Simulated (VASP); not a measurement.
# Se (P3_221) in VASP: notebook, part 4 of 4

VASP 6.6.1.

### 5 Electric field gradients, LDA (25.47 Å³/atom)

This run uses another cell than the first one, of 25.47 Å³/atom.

INCAR

```
SYSTEM = Se
PREC = Accurate
ENCUT = 520
EDIFF = 1E-8
ISMEAR = -1
SIGMA = 0.03
LREAL = .False.
LASPH = .True.
NELM = 80
ALGO = Normal
ISIF = 2
LWAVE = .False.
LCHARG = .False.
LEFG = .True.
NBANDS = 16
```

KPOINTS

```
regular mesh
0
Gamma
  8 8 6
  0 0 0
```

POSCAR

```
Se
1.0
    4.2662637173      0.0000000000      0.0000000000
   -2.1331318586      3.6946927584      0.0000000000
    0.0000000000      0.0000000000      4.8484124658
Se
3
Direct
    0.2170000000      0.0000000000      0.1666666667
    0.0000000000      0.2170000000      0.8333333333
    0.7830000000      0.7830000000      0.5000000000
```

Potentials or basis: VASP PAW LDA potentials, release 64 (Se).

Started as:

```bash
> cat potpaw_LDA.64/Se/POTCAR > POTCAR
> mpirun -np 1 vasp_std > vasp.out
```

OUTCAR:

```text
SYSTEM = Se
   PREC = Accurate
   ENCUT = 520
   EDIFF = 1E-8
   ISMEAR = -1
   LREAL = .False.
   LASPH = .True.
   NELM = 80
   ISIF = 2

 ion  position               nearest neighbor table
   1  0.217  0.000  0.167-   3 2.28   2 2.28
   2  0.000  0.217  0.833-   3 2.28   1 2.28
   3  0.783  0.783  0.500-   2 2.28   1 2.28

  LATTYP: Found a hexagonal cell.
 ALAT       =     4.2662637173
 C/A-ratio  =     1.1364539998

  Lattice vectors:

 A1 = (   4.2662637173,   0.0000000000,   0.0000000000)
 A2 = (  -2.1331318586,   3.6946927584,   0.0000000000)
 A3 = (   0.0000000000,   0.0000000000,   4.8484124658)

Analysis of symmetry for initial positions (statically):
=====================================================================
 Subroutine PRICEL returns:
 Original cell was already a primitive cell.

 Routine SETGRP: Setting up the symmetry group for a
 hexagonal supercell.

 Subroutine GETGRP returns: Found  6 space group operations
 (whereof  2 operations were pure point group operations)
 out of a pool of 24 trial point group operations.

The static configuration has the point symmetry C_2 .
 The point group associated with its full space group is D_3 .

Analysis of symmetry for dynamics (positions and initial velocities):
=====================================================================
 Subroutine PRICEL returns:
 Original cell was already a primitive cell.

 Routine SETGRP: Setting up the symmetry group for a
 hexagonal supercell.

 Subroutine GETGRP returns: Found  6 space group operations
 (whereof  2 operations were pure point group operations)
[... 161 lines left out ...]
      1     -13.3096      2.00000
      2      -8.6469      2.00000
      3      -8.6469      2.00000
      4      -0.7654      2.00000
      5      -0.7654      2.00000
      6      -0.7216      2.00000
[... 433 lines left out ...]
      3      -7.9576      2.00000
      4      -2.4308      2.00000
      5      -2.0754      2.00000
      6      -0.2578      2.00000
[... 8 lines left out ...]
     15      12.0166      0.00000
     16      12.9603      0.00000

 [... further k-points ...]
[... 5 lines left out ...]
  --------------------------------------------------------------------------------------
  -------------------------------------------------------------------------------------
  Total        2.0921960      2.0921960      4.6182806      0.0000000      0.0000000      0.0000000
  in kB       43.8618918     43.8618918     96.8200527      0.0000000      0.0000000      0.0000000
  external PRESSURE =      61.5146121 kB  Pullay stress =       0.0000000 kB

 VOLUME and BASIS-vectors are now :
 -----------------------------------------------------------------------------
  energy-cutoff  :      520.00
  volume of cell :       76.42
      direct lattice vectors                 reciprocal lattice vectors
     4.266263717  0.000000000  0.000000000     0.234397137  0.135329250  0.000000000
    -2.133131859  3.694692758  0.000000000     0.000000000  0.270658500  0.000000000
     0.000000000  0.000000000  4.848412466     0.000000000  0.000000000  0.206253079

 POSITION                                       TOTAL-FORCE (eV/Angst)
 -----------------------------------------------------------------------------------
      0.92578      0.00000      0.80807         1.795408     -0.000000     -0.000000
     -0.46289      0.80175      4.04034        -0.897704      1.554869      0.000000
      1.67024      2.89294      2.42421        -0.897704     -1.554869     -0.000000
 -----------------------------------------------------------------------------------
    total drift:                                0.000000      0.000000     -0.000000

  FREE ENERGIE OF THE ION-ELECTRON SYSTEM (eV)
  ---------------------------------------------------
  free  energy   TOTEN  =       -12.1425968702 eV

  energy  without entropy=      -12.1425968697  energy(sigma->0) =      -12.14259687

 Electric field gradients (V/A^2)
---------------------------------------------------------------------
 ion       V_xx      V_yy      V_zz      V_xy      V_xz      V_yz
---------------------------------------------------------------------
   1     137.050  -327.073   190.023    -0.000     0.000  -304.100
   2    -211.042    21.019   190.023  -200.971   263.358   152.050
   3    -211.042    21.019   190.023   200.971  -263.358   152.050
---------------------------------------------------------------------

 Electric field gradients after diagonalization (V/A^2)
 (convention: |V_zz| > |V_xx| > |V_yy|)
----------------------------------------------------------------------
 ion       V_xx      V_yy      V_zz     asymmetry (V_yy - V_xx)/ V_zz
----------------------------------------------------------------------
   1     330.629   137.050  -467.679       0.414
   2     330.629   137.050  -467.679       0.414
   3     330.629   137.049  -467.679       0.414
----------------------------------------------------------------------

           NMR quadrupolar parameters

 Cq : quadrupolar parameter    Cq=e*Q*V_zz/h
 eta: asymmetry parameters     (V_yy - V_xx)/ V_zz
 Q  : nuclear electric quadrupole moment in mb (millibarn)
----------------------------------------------------------------------
 ion       Cq(MHz)       eta       Q (mb)
----------------------------------------------------------------------
   1      -1.131       0.414       1.000
   2      -1.131       0.414       1.000
   3      -1.131       0.414       1.000
----------------------------------------------------------------------
```

OSZICAR:

```text
N       E                     dE             d eps       ncg     rms          rms(c)
DAV:   1     0.808939313898E+02    0.80894E+02   -0.73984E+03  1600   0.948E+02
DAV:   2    -0.710508737726E+01   -0.87999E+02   -0.83475E+02  2160   0.155E+02
DAV:   3    -0.122422849020E+02   -0.51372E+01   -0.51210E+01  2008   0.430E+01
DAV:   4    -0.122780804991E+02   -0.35796E-01   -0.35789E-01  2080   0.422E+00
DAV:   5    -0.122783230643E+02   -0.24257E-03   -0.24256E-03  2016   0.340E-01    0.879E+00
DAV:   6    -0.121810993741E+02    0.97224E-01   -0.44650E-02  1952   0.121E+00    0.539E+00
DAV:   7    -0.121437659038E+02    0.37333E-01   -0.83701E-02  1824   0.161E+00    0.220E-01
DAV:   8    -0.121425711975E+02    0.11947E-02   -0.85397E-03  1808   0.569E-01    0.112E-01
DAV:   9    -0.121425943560E+02   -0.23158E-04   -0.34264E-04  2208   0.107E-01    0.349E-02
DAV:  10    -0.121425964931E+02   -0.21371E-05   -0.11619E-05  1968   0.218E-02    0.651E-03
DAV:  11    -0.121425970050E+02   -0.51196E-06   -0.20923E-06  2064   0.845E-03    0.272E-03
DAV:  12    -0.121425968690E+02    0.13608E-06   -0.43715E-07  1928   0.412E-03    0.821E-04
DAV:  13    -0.121425968702E+02   -0.12340E-08   -0.79898E-08  2136   0.154E-03
   1 F= -.12142597E+02 E0= -.12142597E+02  d E =-.465804E-09
```

stdout:

```text
POSCAR found type information on POSCAR Se
 POSCAR found :  1 types and       3 ions
 scaLAPACK will be used
 LDA part: xc-table for (Slater(with rela. corr.)+CA(PZ))
 , standard interpolation
 POSCAR, INCAR and KPOINTS ok, starting setup
 FFT: planning ... GRIDC
 FFT: planning ... GRID_SOFT
 FFT: planning ... GRID
 WAVECAR not read
 entering main loop
ion   1

ion   2
     0.0000499     2.9638889    -2.1324812    -2.2376349    -3.6935658     1.7112021
     0.0000687     2.9638889    -2.1324812    -2.2376349    -3.6935658     1.7112021
     0.0000946     2.9638889    -2.1324812    -2.2376349    -3.6935658     1.7112020
     0.0001302     2.9638888    -2.1324811    -2.2376349    -3.6935657     1.7112020

     0.0000499   183.7534082  -138.8506545  -150.2090384  -240.4963883   106.0900797
     0.0000687   183.7489448  -138.8472727  -150.2053902  -240.4905307   106.0875027
     0.0000946   183.7417097  -138.8417910  -150.1994778  -240.4810362   106.0833255
     0.0001302   183.7300401  -138.8329501  -150.1899435  -240.4657233   106.0765881

ion   3
     0.0000499    -2.9638889    -2.1324812    -2.2376349     3.6935658     1.7112021
     0.0000687    -2.9638889    -2.1324812    -2.2376349     3.6935658     1.7112021
     0.0000946    -2.9638889    -2.1324812    -2.2376349     3.6935658     1.7112020
     0.0001302    -2.9638888    -2.1324811    -2.2376349     3.6935657     1.7112020

     0.0000499  -183.7534082  -138.8506545  -150.2090384   240.4963883   106.0900797
     0.0000687  -183.7489447  -138.8472727  -150.2053902   240.4905307   106.0875027
     0.0000946  -183.7417096  -138.8417910  -150.1994778   240.4810362   106.0833255
     0.0001302  -183.7300401  -138.8329501  -150.1899435   240.4657233   106.0765881
```

It took 25 s on 1 thread of Intel Xeon 8481C, shared host; peak memory 0.18 GiB.

Results:

* Free energy: -12.1426 eV
* Pressure: 6.2 GPa
* Largest force: 1.795 eV/Å
* Band gap on the k mesh: 1.08 eV (least direct gap 1.14 eV)
* Largest electric field gradient by atom: Se -467.7 V/Å²

Forces on the atoms (eV/Å):
```
Se   1.795  0.000  0.000
Se  -0.898  1.555  0.000
Se  -0.898 -1.555  0.000
```

Stress tensor (GPa, compression positive):
```
4.39 0.00 0.00
0.00 4.39 0.00
0.00 0.00 9.68
```

Levels at points of the mesh, in eV from the valence-band top:
| k point | band 5 | band 6 | band 7 | band 8 | band 9 | band 10 | band 11 | band 12 | band 13 | band 14 |
| --- | --- | --- | --- | --- | --- | --- | --- | --- | --- | --- |
| (0.00, 0.00, 0.00) | -4.20 | -4.16 | -2.46 | -2.46 | -0.49 | 2.04 | 2.04 | 2.36 | 5.85 | 6.03 |
| (0.50, 0.00, 0.00) | -5.19 | -3.80 | -3.24 | -2.16 | -1.20 | 1.99 | 2.58 | 4.56 | 5.00 | 7.39 |
| (0.00, 0.00, 0.50) | -3.74 | -3.74 | -1.82 | -1.82 | -1.38 | 1.18 | 1.24 | 1.24 | 5.79 | 7.08 |
| (0.50, 0.00, 0.50) | -4.96 | -4.70 | -2.15 | -1.65 | 0.00 | 1.54 | 2.76 | 3.23 | 6.02 | 7.74 |

Electric field gradients, principal values (V/Å²):
```
atom    least   middle  greatest (by size)
1 Se  137.050  330.629            -467.679
2 Se  137.050  330.629            -467.679
3 Se  137.049  330.629            -467.679
```

Caveat: the stress differs along the axes, from 4 to 10 GPa; without QUAD_EFG the Cq values of the log hold for a quadrupole moment of 1 mb, not for the nuclei; forces of over 1 eV/Å act on the atoms, so gaps and moduli don't describe the material at rest. A k mesh can miss the band edges.

### 6 The runs side by side

| cell | gap on the mesh (eV) | pressure (GPa) | largest force (eV/Å) |
| --- | --- | --- | --- |
| a = 4.355, b = 4.355, c = 4.949 Å, angles 90.0, 90.0, 120.0°, 3 atoms | 1.01 | 1.6 | 0.98 |
| a = 4.296, b = 4.296, c = 4.883 Å, angles 90.0, 90.0, 120.0°, 3 atoms | 1.05 | 4.5 | 1.50 |
| a = 4.266, b = 4.266, c = 4.848 Å, angles 90.0, 90.0, 120.0°, 3 atoms | 1.08 | 6.2 | 1.80 |

Alike in all rows: task electric field gradients; level LDA; potentials or basis VASP PAW LDA potentials, release 64 (Se); no spin polarisation; k mesh 8 × 8 × 6; cutoff (eV) 520; smearing fermi-dirac 0.03 eV.

Caveats: forces of over 1 eV/Å act on the atoms, so gaps and moduli don't describe the material at rest (at least some runs); the cell stands under pressure (at least some runs); the stress differs along the axes, from 4 to 10 GPa (at least some runs).

Total energies depend on the potentials used, so only differences within one code and one set of settings carry meaning.
